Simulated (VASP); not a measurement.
# Sr2FeCl (R-3m) in VASP: a series of runs

Runs on Sr2FeCl. Level: PBE. Tasks: single point, relaxation of cell and atoms.

Program: VASP 6.6.1. These are calculated values, not measurements. Logs are shortened: lines on timing, memory, paths and dates and some standing lists are left out, and cuts for length are marked.

### 1 The cell of the first run

It takes space group R-3m (No. 166, trigonal). Conventional cell: a = 4.124 Å, b = 4.124 Å, c = 24.927 Å, α = 90.00°, β = 90.00°, γ = 120.00°. Fe (site symmetry -3m) has 6 Sr at 3.10 Å within 4.1 Å. Cl (site symmetry -3m) has 6 Sr at 3.22 Å and 6 Cl at 4.12 Å within 4.2 Å. Sr (site symmetry 3m) has 3 Fe at 3.10 Å and 3 Cl at 3.22 Å within 4.1 Å.

### 2 Single point, PBE, collinear spin, ferrimagnetic start

File INCAR:

```
  PREC = Accurate
  ENCUT = 520
  EDIFF = 1E-6
  ISMEAR = -1
  SIGMA = 0.1
  LREAL = F
  LASPH = T
  NELM = 150
  ALGO = Normal
  ISIF = 2
  LWAVE = F
  LCHARG = T
  ISPIN = 2
  MAGMOM = -4 1 -4 2
  LORBIT = 11
  LMAXMIX = 4
  GGA = PE
  LELF = T
  LVHAR = T
  NBANDS = 30
```

File KPOINTS:

```
Automatic mesh
0
Gamma
  5 5 5
```

File POSCAR:

```
Sr2FeCl
1.0
    2.0619539270      3.5714089645      0.0000001698
   -2.0619539270      3.5714089645      0.0000001698
    0.0000000000     -2.3809397047      8.3091108085
Fe Cl Sr
1 1 2
Direct
    0.4999999926      0.4999999926      0.4999999777
   -0.0000000019     -0.0000000019     -0.0000000056
    0.2461086205      0.2461086205      0.7383258615
    0.7538913888      0.7538913888      0.2616741664
```

Potentials or basis: VASP PAW PBE potentials, release 64 (Fe, Cl, Sr_sv).

Started as:

```console
$ cat potpaw_PBE.64/Fe/POTCAR potpaw_PBE.64/Cl/POTCAR potpaw_PBE.64/Sr_sv/POTCAR > POTCAR
$ mpirun -np 1 vasp_std > vasp.out
```

OUTCAR:

```text
PREC = Accurate
   ENCUT = 520
   EDIFF = 1E-6
   ISMEAR = -1
   LREAL = F
   LASPH = T
   NELM = 150
   ISIF = 2
   ISPIN = 2
   LORBIT = 11
   GGA = PE

 ion  position               nearest neighbor table
   1  0.500  0.500  0.500-   4 3.10   4 3.10   4 3.10   3 3.10   3 3.10   3 3.10
   2  1.000  1.000  1.000-   3 3.22   3 3.22   3 3.22   4 3.22   4 3.22   4 3.22
   3  0.246  0.246  0.738-   1 3.10   1 3.10   1 3.10   2 3.22   2 3.22   2 3.22   4 4.62   4 4.62
                             4 4.62   4 4.96   4 4.96   4 4.96
   4  0.754  0.754  0.262-   1 3.10   1 3.10   1 3.10   2 3.22   2 3.22   2 3.22   3 4.62   3 4.62
                             3 4.62   3 4.96   3 4.96   3 4.96

  LATTYP: Found a trigonal (rhomboedric) cell.
 ALAT       =     8.6435060193
 COS(alpha) =     0.8861827647

  Lattice vectors:

 A1 = (  -2.0619539270,   1.1904692598,   8.3091109783)
 A2 = (   0.0000000000,  -2.3809397047,   8.3091108085)
 A3 = (   2.0619539270,   1.1904692598,   8.3091109783)

Analysis of symmetry for initial positions (statically):
=====================================================================
 Subroutine PRICEL returns:
 Original cell was already a primitive cell.

 Routine SETGRP: Setting up the symmetry group for a
 trigonal (rhombohedral) supercell.

 Subroutine GETGRP returns: Found 12 space group operations
 (whereof 12 operations were pure point group operations)
 out of a pool of 12 trial point group operations.

The static configuration has the point symmetry D_3d.

Analysis of symmetry for dynamics (positions and initial velocities):
=====================================================================
 Subroutine PRICEL returns:
 Original cell was already a primitive cell.

 Routine SETGRP: Setting up the symmetry group for a
 trigonal (rhombohedral) supercell.

 Subroutine GETGRP returns: Found 12 space group operations
 (whereof 12 operations were pure point group operations)
 out of a pool of 12 trial point group operations.

The dynamic configuration has the point symmetry D_3d.

Analysis of structural, dynamic, and magnetic symmetry:
=====================================================================
 Subroutine PRICEL returns:
 Original cell was already a primitive cell.

 Routine SETGRP: Setting up the symmetry group for a
 trigonal (rhombohedral) supercell.

 Subroutine GETGRP returns: Found  6 space group operations
 (whereof  6 operations were pure point group operations)
 out of a pool of 12 trial point group operations.

The overall configuration has the point symmetry C_3v.

 Subroutine INISYM returns: Found  6 space group operations
 (whereof  6 operations are pure point group operations),
 and found     1 'primitive' translations

----------------------------------------------------------------------------------------

                                     Primitive cell

  volume of cell :     122.3779

  direct lattice vectors                    reciprocal lattice vectors
     2.061953927  3.571408964  0.000000170     0.242488444  0.140000767  0.040116613
    -2.061953927  3.571408964  0.000000170    -0.242488444  0.140000767  0.040116613
     0.000000000 -2.380939705  8.309110808     0.000000000 -0.000000006  0.120349820

  length of vectors
     4.123907854  4.123907854  8.643506019     0.282860748  0.282860748  0.120349820

  position of ions in fractional coordinates (direct lattice)
     0.499999993  0.499999993  0.499999978
     0.999999998  0.999999998  0.999999994
     0.246108621  0.246108621  0.738325862
     0.753891389  0.753891389  0.261674166

  ion indices of the primitive-cell ions
   primitive index   ion index
                 1           1
                 2           2
                 3           3
                 4           4

----------------------------------------------------------------------------------------

 KPOINTS: Automatic mesh

Automatic generation of k-mesh.
 Grid dimensions read from file:
 generate k-points for:    5    5    5

 Generating k-lattice:

  Cartesian coordinates                     Fractional coordinates (reciprocal lattice)
     0.048497689  0.028000153  0.008023323     0.200000000 -0.000000000  0.000000000
    -0.048497689  0.028000153  0.008023323    -0.000000000  0.200000000  0.000000000
     0.000000000 -0.000000001  0.024069964     0.000000000  0.000000000  0.200000000

  Length of vectors
     0.056572150  0.056572150  0.024069964

  Shift w.r.t. Gamma in fractional coordinates (k-lattice)
     0.000000000  0.000000000  0.000000000

 Subroutine IBZKPT returns following result:
 ===========================================

 Found     19 irreducible k-points:

 Following reciprocal coordinates:
            Coordinates               Weight
  0.000000  0.000000  0.000000      1.000000
  0.200000 -0.000000  0.000000      6.000000
  0.400000 -0.000000  0.000000      6.000000
  0.200000  0.200000  0.000000      6.000000
  0.400000  0.200000 -0.000000     12.000000
 -0.400000  0.200000 -0.000000     12.000000
[... 11 lines left out ...]
  0.000000  0.000000  0.400000      2.000000
  0.200000 -0.000000  0.400000      6.000000
   k-points           NKPTS =     19   k-points in BZ     NKDIM =     19   number of bands    NBANDS=     30
   number of dos      NEDOS =    301   number of ions     NIONS =      4
   total plane-waves  NPLWV =  65536
   dimension x,y,z NGX =    32 NGY =   32 NGZ =   64
   dimension x,y,z NGXF=    64 NGYF=   64 NGZF=  128
   ions per type =               1   1   2
   NGX,Y,Z   is equivalent  to a cutoff of  12.90, 12.90, 12.31 a.u.
   NGXF,Y,Z  is equivalent  to a cutoff of  25.80, 25.80, 24.62 a.u.
 SYSTEM =  unknown system
   PREC   = accura    normal or accurate (medium, high low for compatibility)
   ISTART =      0    job   : 0-new  1-cont  2-samecut
   ICHARG =      2    charge: 1-file 2-atom 10-const
   ISPIN  =      2    spin polarized calculation?
   LNONCOLLINEAR =      F non collinear calculations
   LSORBIT =      F    spin-orbit coupling
   LASPH  =      T    aspherical Exc in radial PAW
   ENCUT  =  520.0 eV  38.22 Ry    6.18 a.u.   7.67  7.67 16.07*2*pi/ulx,y,z
   NELM   =    150;   NELMIN=  2; NELMDL= -5     # of ELM steps
   EDIFF  = 0.1E-05   stopping-criterion for ELM
   LREAL  =      F    real-space projection
   EDIFFG = 0.1E-04   stopping-criterion for IOM
   NSW    =      0    number of steps for IOM
   IBRION =     -1    ionic relax: 0-MD 1-quasi-New 2-CG
   NFREE  =      0    steps in history (QN), initial steepest desc. (CG)
   ISIF   =      2    stress and relaxation
   ISYM   =      2    0-nonsym 1-usesym 2-fastsym
   POTIM  = 0.5000    time-step for ionic-motion
   TEBEG  =    0.0;   TEEND  =   0.0 temperature during run
   PSTRESS=    0.0 pullay stress
   NELECT =      35.0000    total number of electrons
   NUPDOWN=      -1.0000    fix difference up-down
   EMIN   =  10.00;   EMAX   =-10.00  energy-range for DOS
   EFERMI =   0.00;   METHOD = LEGACY
   ISMEAR =    -1;   SIGMA  =   0.10  broadening in eV -4-tet -1-fermi 0-gaus
   EFERMI_NEDOS =   21; number of points for ismear=-14 and -15
   IALGO  =     38    algorithm
   IMIX   =      4    mixing-type and parameters
     AMIX     =   0.40;   BMIX     =  1.00
     AMIX_MAG =   1.60;   BMIX_MAG =  1.00
  volume/ion in A,a.u.               =      30.59       206.46
  Fermi-wavevector in a.u.,A,eV,Ry     =   1.078607  2.038271 15.828917  1.163393
  Thomas-Fermi vector in A             =   2.214550
   LORBIT       =     11    0 simple, 1 ext, 2 COOP (PROOUT), +10 PAW based schemes
   GGA     = PE    functional components
   LHFCALC =     F    Hartree Fock is set to
   AEXX    =    0.0000 exact exchange contribution
   IVDW    =     0    specifies the selected vdW correction
   LEPSILON=     F    determine dielectric tensor
   LRPA    =     F    only Hartree local field effects (RPA)
 spin polarized calculation
  energy-cutoff  :      520.00
  volume of cell :      122.38
 maximum number of plane-waves:      3328
   NGX = 15   NGY = 15   NGZ = 33

 number of electron      35.0000001 magnetization      -2.1123852

 Free energy of the ion-electron system (eV)
  ---------------------------------------------------
  ext. energy  EPLUGINS =         0.00000000
  ---------------------------------------------------
  free energy    TOTEN  =       -15.05256408 eV

  energy without entropy =      -14.86883426  energy(sigma->0) =      -14.96069917

 E-fermi :   3.1208     XC(G=0):  -8.6311

 val. band max:        3.1197392687   @ k =  -0.4000   0.2000   0.2000
 cond. band min:       3.1227979528   @ k =   0.4000   0.4000   0.0000
 fundamental gap:      0.0030586840
 Fermi energy:         3.1208438659

 spin component 1

 k-point     1 :       0.0000    0.0000    0.0000
  band No.  band energies     occupation
      1     -32.8373      1.00000
      2     -32.8333      1.00000
      3     -15.1916      1.00000
      4     -14.8551      1.00000
      5     -14.7810      1.00000
      6     -14.7810      1.00000
[... 575 lines left out ...]
      6     -14.8537      1.00000
[... 21 lines left out ...]
     28       7.2675      0.00000
     29       7.7536      0.00000
 Fermi energy:         3.1208438659

 spin component 2

 k-point     1 :       0.0000    0.0000    0.0000
  band No.  band energies     occupation
      1     -32.7889      1.00000
      2     -32.7850      1.00000
      3     -15.1389      1.00000
      4     -14.7910      1.00000
      5     -14.7215      1.00000
      6     -14.7215      1.00000
[... 575 lines left out ...]
      6     -14.7910      1.00000
[... 21 lines left out ...]
     28       7.3367      0.00000
     29       7.6110      0.00000
 [bands above 29 left out]

------------------------ aborting loop because EDIFF is reached ----------------------------------------

  FORCE on cell =-STRESS in cart. coord.  units (eV):
  Direction    XX          YY          ZZ          XY          YZ          ZX
  --------------------------------------------------------------------------------------
  -------------------------------------------------------------------------------------
  Total        0.0471373      0.0471373      0.0394297      0.0000000      0.0000000      0.0000000
  in kB        0.6171243      0.6171243      0.5162158      0.0000000      0.0000000      0.0000000
  external PRESSURE =       0.5834881 kB  Pullay stress =       0.0000000 kB

 VOLUME and BASIS-vectors are now :
 -----------------------------------------------------------------------------
  energy-cutoff  :      520.00
  volume of cell :      122.38
      direct lattice vectors                 reciprocal lattice vectors
     2.061953927  3.571408964  0.000000170     0.242488444  0.140000767  0.040116613
    -2.061953927  3.571408964  0.000000170    -0.242488444  0.140000767  0.040116613
     0.000000000 -2.380939705  8.309110808     0.000000000 -0.000000006  0.120349820

 POSITION                                       TOTAL-FORCE (eV/Angst)
 -----------------------------------------------------------------------------------
      0.00000      2.38094      4.15456         0.000000      0.000000     -0.000184
      0.00000      4.76188      8.30911        -0.000000     -0.000000      0.000021
      0.00000     -0.00000      6.13483         0.000000      0.000000     -0.004354
      0.00000      4.76188      2.17428         0.000000     -0.000000      0.004518
 -----------------------------------------------------------------------------------
    total drift:                                0.000000      0.000000     -0.000140

  FREE ENERGIE OF THE ION-ELECTRON SYSTEM (eV)
  ---------------------------------------------------
  free  energy   TOTEN  =       -15.0525640814 eV

  energy  without entropy=      -14.8688342608  energy(sigma->0) =      -14.96069917

 total charge

# of ion       s       p       d       tot
------------------------------------------
    1        0.495   0.136   6.204   6.836
    2        1.595   3.546   0.000   5.141
    3        2.040   5.737   0.223   8.000
    4        2.040   5.737   0.223   8.000
--------------------------------------------------
tot          6.171  15.156   6.650  27.977

 magnetization (x)

# of ion       s       p       d       tot
------------------------------------------
    1       -0.055   0.017  -2.621  -2.659
    2        0.001   0.005   0.000   0.006
    3        0.007   0.010   0.056   0.073
    4        0.007   0.010   0.056   0.073
--------------------------------------------------
tot         -0.039   0.042  -2.510  -2.508
```

It took 4.5 min on 1 thread of Oxide Virtual Turin-like, shared host; peak memory 0.32 GiB.

Results:

```yaml
Free_energy: -15.0526 eV
Pressure: 0.1 GPa
Largest_force: 0.005 eV/Å
Net_moment: -2.11 μB per cell
Site_moments: Fe -2.66; Cl +0.01; Sr +0.07 μB
Valence_electrons_inside_the_program's_atomic_spheres: Fe 6.84; Cl 5.14; Sr 8.00
```

Forces on the atoms (eV/Å):
```
Fe   0.000  0.000  0.000
Cl   0.000  0.000  0.000
Sr   0.000  0.000 -0.004
Sr   0.000  0.000  0.005
```

Levels at points of the mesh, in eV from the Fermi level:
Spin up:
```tsv
k point	band 15	band 16	band 17	band 18	band 19	band 20
(0.00, 0.00, 0.00)	-0.66	-0.17	-0.17	0.28	0.28	1.48
```
Spin down:
```
           k point  band 15  band 16  band 17  band 18  band 19  band 20  band 21  band 22  band 23  band 24
(0.00, 0.00, 0.00)    -2.26    -2.26    -1.96    -1.96    -0.56     1.34     1.81     2.79     2.79     3.01
```

Caveat: a cell with one magnetic atom can't hold antiferromagnetic order, which such compounds often take.

### 3 Relaxation of cell and atoms, PBE

This run uses another cell than the first one, of 23.25 Å³/atom, 0.760 times its volume.

File INCAR:

```
SYSTEM = Sr2FeCl
  ALGO = Normal
  EDIFF = 1E-7
  EDIFFG = -0.01
  ENCUT = 600
  GGA = PE
  IBRION = 2
  ISIF = 3
  ISMEAR = -1
  LASPH = .TRUE.
  LCHARG = .FALSE.
  LREAL = .FALSE.
  LWAVE = .FALSE.
  NELM = 100
  NSW = 60
  PREC = Accurate
  SIGMA = 0.1
```

File KPOINTS:

```
k-points
0
G
  8 8 8
  0 0 0
```

File POSCAR:

```
Sr2FeCl
1.0
    1.9567720000      3.3892220000      0.0000000000
   -1.9567720000      3.3892220000      0.0000000000
    0.0000000000     -2.2594820000      7.0105840000
Fe Cl Sr
1 1 2
Direct
    0.5000000000      0.5000000000      0.5000000000
    0.0000000000      0.0000000000      0.0000000000
    0.2308000000      0.2308000000      0.6924000000
    0.7692000000      0.7692000000      0.3076000000
```

Potentials or basis: VASP PAW PBE potentials, release 64 (Fe, Cl, Sr_sv).

Started as:

```console
$ cat potpaw_PBE.64/Fe/POTCAR potpaw_PBE.64/Cl/POTCAR potpaw_PBE.64/Sr_sv/POTCAR > POTCAR
$ mpirun -np 1 vasp_std > vasp.out
```

It took 39 min on 1 thread of Oxide Virtual Turin-like, shared host; peak memory 0.34 GiB.

The run converged. Its results:

- Free energy: -14.3588 eV
- Relaxed volume: 28.63 Å³/atom
- Relaxed cell: a = 4.016 Å, b = 4.016 Å, c = 8.521 Å, α = 103.63°, β = 103.63°, γ = 60.00°
- Space group after relaxing (to 0.05 Å): R-3m (No. 166)
- Energy gained by relaxing: 439.9 meV/atom
- Ionic steps: 13
- Pressure after relaxing: 0.0 GPa
- Largest force after relaxing: 0.005 eV/Å

Forces on the atoms (eV/Å):
```
Fe   0.000  0.000  0.000
Cl   0.000  0.000  0.000
Sr   0.000  0.000 -0.005
Sr   0.000  0.000  0.005
```

Step by step:
```csv
step,energy change (eV),largest force (eV/Å),pressure (GPa),volume (Å³)
1,0.0000,3.0590,14.59,92.99
2,-1.5762,0.6179,-0.74,124.48
3,-1.5763,0.6047,-0.81,124.75
4,-1.6395,0.4721,-0.67,122.68
5,-1.7383,0.1247,-0.25,117.53
6,-1.6271,0.7269,1.53,107.14
7,-1.7529,0.0730,0.00,115.12
8,-1.7531,0.0966,0.05,114.80
9,-1.7575,0.0619,-0.04,114.90
10,-1.7593,0.0199,-0.12,114.99
11,-1.7593,0.0217,-0.12,114.99
12,-1.7594,0.0059,0.08,114.23
13,-1.7595,0.0045,0.01,114.51
```

Final structure:
```yaml
crystal:
  lattice:
    - [2.00791, 3.47780, 0.00000]
    - [-2.00791, 3.47780, 0.00000]
    - [0.00000, -2.31853, 8.19915]
  atoms:
    - { symbol: Fe, position: [0.50000, 0.50000, 0.50000] }
    - { symbol: Cl, position: [0.00000, 0.00000, 0.00000] }
    - { symbol: Sr, position: [0.24399, 0.24399, 0.73196] }
    - { symbol: Sr, position: [0.75601, 0.75601, 0.26804] }
```

Levels at points of the mesh, in eV from the Fermi level:
```tsv
k point	band 14	band 15	band 16	band 17	band 18	band 19	band 20	band 21
(0.00, 0.00, 0.00)	-0.86	-0.43	-0.42	-0.42	-0.32	-0.32	1.93	2.31
(0.50, 0.00, 0.00)	-0.93	-0.56	-0.28	-0.22	0.10	0.32	0.86	2.47
(0.50, 0.50, 0.00)	-1.11	-0.31	-0.24	-0.20	0.10	0.28	1.22	1.64
(0.00, 0.00, 0.50)	-1.37	-0.75	-0.41	-0.41	-0.29	-0.29	1.86	2.63
```

Caveat: the volume moved by over 15 % at a fixed basis, so the end points are rough; an odd number of electrons without spin polarisation forces a metal; a magnetic or distorted state may lie lower; the run has no spin polarisation.
